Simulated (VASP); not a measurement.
# SnO in VASP: single point with PBE+D3(BJ)

Aim: the single point of SnO with PBE+D3(BJ).

All numbers are computed with VASP 6.6.1; they aren't measurements. Logs are shortened: lines on timing, memory, paths and dates and some standing lists are left out, and cuts for length are marked.

### Step 1. The cell of the first run

The cell holds a slab with vacuum, 8 atoms: a = 3.820 Å, b = 3.820 Å, c = 22.226 Å, α = 90.00°, β = 90.00°, γ = 90.00°.

### Step 2. Single point, PBE+D3(BJ)

File INCAR:

```
PREC = Accurate
ENCUT = 520
EDIFF = 1E-6
ISMEAR = 0
SIGMA = 0.05
LREAL = F
LASPH = T
NELM = 120
ALGO = Normal
ISIF = 2
LWAVE = F
LCHARG = F
LDIPOL = T
IDIPOL = 3
DIPOL = 0.5 0.5 0.410
GGA = PE
IVDW = 12
NBANDS = 50
GGA_COMPAT = F
NELMDL = -8
```

File KPOINTS:

```
regular mesh
0
Gamma
  7 7 1
```

File POSCAR:

```
SnO
1.0
    3.8201713480      0.0000000000      0.0000000000
    0.0000000000      3.8201713480      0.0000000000
    0.0000000000      0.0000000000     22.2260704682
Sn O
4 4
Direct
    0.5000000000      0.0000000000      0.2024649389
    0.0000000000      0.5000000000      0.3087408771
    0.0000000000      0.5000000000      0.5103747352
    0.5000000000      0.0000000000      0.6166484494
    0.0000000000      0.0000000000      0.2556003674
    0.5000000000      0.5000000000      0.2556003674
    0.5000000000      0.5000000000      0.5635156069
    0.0000000000      0.0000000000      0.5635156069
```

Potentials or basis: VASP PAW PBE potentials, release 64 (Sn_d, O).

On the command line:

```
$ cat potpaw_PBE.64/Sn_d/POTCAR potpaw_PBE.64/O/POTCAR > POTCAR
$ mpirun -np 1 vasp_std > vasp.out
```

OUTCAR:

```text
PREC = Accurate
   ENCUT = 520
   EDIFF = 1E-6
   ISMEAR = 0
   LREAL = F
   LASPH = T
   NELM = 120
   ISIF = 2
   GGA = PE
   IVDW = 12
   NELMDL = -8
 IVDW          = 12

 ion  position               nearest neighbor table
   1  0.500  0.000  0.202-   5 2.25   6 2.25   6 2.25   5 2.25   2 3.59   2 3.59   2 3.59   2 3.59

   2  0.000  0.500  0.309-   5 2.25   6 2.25   5 2.25   6 2.25   1 3.59   1 3.59   1 3.59   1 3.59

   3  0.000  0.500  0.510-   7 2.25   8 2.25   8 2.25   7 2.25   4 3.59   4 3.59   4 3.59   4 3.59

   4  0.500  0.000  0.617-   7 2.25   8 2.25   7 2.25   8 2.25   3 3.59   3 3.59   3 3.59   3 3.59

   5  0.000  0.000  0.256-   1 2.25   1 2.25   2 2.25   2 2.25
   6  0.500  0.500  0.256-   1 2.25   1 2.25   2 2.25   2 2.25
   7  0.500  0.500  0.564-   4 2.25   4 2.25   3 2.25   3 2.25
   8  0.000  0.000  0.564-   4 2.25   4 2.25   3 2.25   3 2.25

  LATTYP: Found a simple tetragonal cell.
 ALAT       =     3.8201713480
 C/A-ratio  =     5.8180820815

  Lattice vectors:

 A1 = (   3.8201713480,   0.0000000000,   0.0000000000)
 A2 = (   0.0000000000,   3.8201713480,   0.0000000000)
 A3 = (   0.0000000000,   0.0000000000,  22.2260704682)

Analysis of symmetry for initial positions (statically):
=====================================================================
 Subroutine PRICEL returns:
 Original cell was already a primitive cell.

 Routine SETGRP: Setting up the symmetry group for a
 simple tetragonal supercell.

 Subroutine GETGRP returns: Found 16 space group operations
 (whereof  4 operations were pure point group operations)
 out of a pool of 16 trial point group operations.

The static configuration has the point symmetry C_2v.
 The point group associated with its full space group is D_4h.

Analysis of symmetry for dynamics (positions and initial velocities):
=====================================================================
 Subroutine PRICEL returns:
 Original cell was already a primitive cell.

 Routine SETGRP: Setting up the symmetry group for a
 simple tetragonal supercell.

 Subroutine GETGRP returns: Found 16 space group operations
 (whereof  4 operations were pure point group operations)
 out of a pool of 16 trial point group operations.

The dynamic configuration has the point symmetry C_2v.
 The point group associated with its full space group is D_4h.
[... 104 lines left out ...]
   POTIM  = 0.5000    time-step for ionic-motion
   TEBEG  =    0.0;   TEEND  =   0.0 temperature during run
   PSTRESS=    0.0 pullay stress
   NELECT =      80.0000    total number of electrons
   NUPDOWN=      -1.0000    fix difference up-down
   EMIN   =  10.00;   EMAX   =-10.00  energy-range for DOS
   EFERMI =   0.00;   METHOD = LEGACY
   ISMEAR =     0;   SIGMA  =   0.05  broadening in eV -4-tet -1-fermi 0-gaus
   EFERMI_NEDOS =   21; number of points for ismear=-14 and -15
   IALGO  =     38    algorithm
   IMIX   =      4    mixing-type and parameters
     AMIX     =   0.40;   BMIX     =  1.00
     AMIX_MAG =   1.60;   BMIX_MAG =  1.00
  volume/ion in A,a.u.               =      40.55       273.61
  Fermi-wavevector in a.u.,A,eV,Ry     =   1.026665  1.940115 14.341095  1.054041
  Thomas-Fermi vector in A             =   2.160570
   LORBIT       =      0    0 simple, 1 ext, 2 COOP (PROOUT), +10 PAW based schemes
   GGA     = PE    functional components
   LHFCALC =     F    Hartree Fock is set to
   AEXX    =    0.0000 exact exchange contribution
   IVDW    =    12    specifies the selected vdW correction
   LEPSILON=     F    determine dielectric tensor
   LRPA    =     F    only Hartree local field effects (RPA)
 non-spin polarized calculation
 Gauss-broadening in eV      SIGMA  =   0.05
  energy-cutoff  :      520.00
  volume of cell :      324.36
 maximum number of plane-waves:      8769
   NGX = 15   NGY = 15   NGZ = 83

 dipolmoment           0.000000      0.000000      0.000150 electrons x Angstroem

 number of electron      79.9999971 magnetization

 dipolmoment           0.000000      0.000000     -0.000944 electrons x Angstroem

 Free energy of the ion-electron system (eV)
  ---------------------------------------------------
  ext. energy  EPLUGINS =         0.00000000
  ---------------------------------------------------
  free energy    TOTEN  =       -45.14511982 eV

  energy without entropy =      -45.14511982  energy(sigma->0) =      -45.14511982

 E-fermi :   0.0464     XC(G=0):  -5.3414

 val. band max:       -0.2433865968   @ k =   0.1429   0.1429   0.0000
 cond. band min:       2.3319277276   @ k =   0.0000   0.0000   0.0000
 fundamental gap:      2.5753143244
 Fermi energy:         0.0464017964

 k-point     1 :       0.0000    0.0000    0.0000
  band No.  band energies     occupation
      1     -21.0486      2.00000
      2     -21.0416      2.00000
      3     -20.6869      2.00000
      4     -20.6801      2.00000
      5     -20.6496      2.00000
      6     -20.6496      2.00000
[... 519 lines left out ...]
     49       6.0081      0.00000
     50       6.0156      0.00000

------------------------ aborting loop because EDIFF is reached ----------------------------------------

 vacuum level on the upper side and lower side of the slab       (xc-potential included)        -0.172        -0.155

 Edisp (eV)   -1.21541

 E8    (eV) :    -0.5370

  FORCE on cell =-STRESS in cart. coord.  units (eV):
  Direction    XX          YY          ZZ          XY          YZ          ZX
  --------------------------------------------------------------------------------------
  -------------------------------------------------------------------------------------
  Total       0.22502     0.22502     0.29415     0.00000     0.00000    -0.00000
  in kB       1.11148     1.11148     1.45296     0.00000     0.00000    -0.00000
  external pressure =        1.23 kB  Pullay stress =        0.00 kB

 VOLUME and BASIS-vectors are now :
 -----------------------------------------------------------------------------
  energy-cutoff  :      520.00
  volume of cell :      324.36
      direct lattice vectors                 reciprocal lattice vectors
     3.820171348  0.000000000  0.000000000     0.261768363  0.000000000  0.000000000
     0.000000000  3.820171348  0.000000000     0.000000000  0.261768363  0.000000000
     0.000000000  0.000000000 22.226070468     0.000000000  0.000000000  0.044992209

 POSITION                                       TOTAL-FORCE (eV/Angst)
 -----------------------------------------------------------------------------------
      1.91009      0.00000      4.50000         0.000000     -0.000000     -0.096819
      0.00000      1.91009      6.86210         0.000000     -0.000000      0.096434
      0.00000      1.91009     11.34362         0.000000      0.000000     -0.096434
      1.91009      0.00000     13.70567         0.000000     -0.000000      0.096819
      0.00000      0.00000      5.68099        -0.000000     -0.000000      0.000508
      1.91009      1.91009      5.68099        -0.000000      0.000000      0.000508
      1.91009      1.91009     12.52474         0.000000     -0.000000     -0.000508
      0.00000      0.00000     12.52474         0.000000      0.000000     -0.000508
 -----------------------------------------------------------------------------------
    total drift:                                0.000000      0.000000     -0.272606

  FREE ENERGIE OF THE ION-ELECTRON SYSTEM (eV)
  ---------------------------------------------------
  free  energy   TOTEN  =       -46.3605343461 eV

  energy  without entropy=      -46.3605343461  energy(sigma->0) =      -46.36053435

 vacuum level on the upper side and lower side of the slab         4.774         4.791
```

OSZICAR:

```text
N       E                     dE             d eps       ncg     rms          rms(c)
DAV:   1     0.926558930826E+03    0.92656E+03   -0.38266E+04  1096   0.181E+03
DAV:   2     0.128244062810E+03   -0.79831E+03   -0.76875E+03  1120   0.497E+02
DAV:   3    -0.406953568240E+02   -0.16894E+03   -0.16446E+03  1246   0.217E+02
[... 17 lines left out ...]
DAV:  21    -0.451450758884E+02   -0.21946E-04   -0.60414E-06  1238   0.270E-02    0.265E-03
DAV:  22    -0.451451040375E+02   -0.28149E-04   -0.13899E-06   758   0.984E-03    0.104E-03
DAV:  23    -0.451451164801E+02   -0.12443E-04   -0.77324E-07   760   0.507E-03    0.128E-03
DAV:  24    -0.451451191500E+02   -0.26699E-05   -0.26424E-07   714   0.481E-03    0.107E-03
DAV:  25    -0.451451198176E+02   -0.66760E-06   -0.17160E-07   714   0.565E-03
   1 F= -.46360534E+02 E0= -.46360534E+02  d E =-.651679E-17
```

Run time: 4.8 min. Hardware: 1 thread of Oxide Virtual Turin-like, shared host; peak memory 0.36 GiB.

What came out:

```yaml
Free_energy: -46.3605 eV
Largest_force: 0.097 eV/Å
Band_gap_on_the_k_mesh: 2.58 eV (least direct gap 2.61 eV)
Dispersion_energy_per_atom: -0.152 eV
```

Forces on the atoms (eV/Å):
```
Sn   0.000  0.000 -0.097
Sn   0.000  0.000  0.096
Sn   0.000  0.000 -0.096
Sn   0.000  0.000  0.097
O    0.000  0.000  0.001
O    0.000  0.000  0.001
O    0.000  0.000 -0.001
O    0.000  0.000 -0.001
```

Caveat: spin-orbit coupling is left out, which moves the levels of the heavy elements.
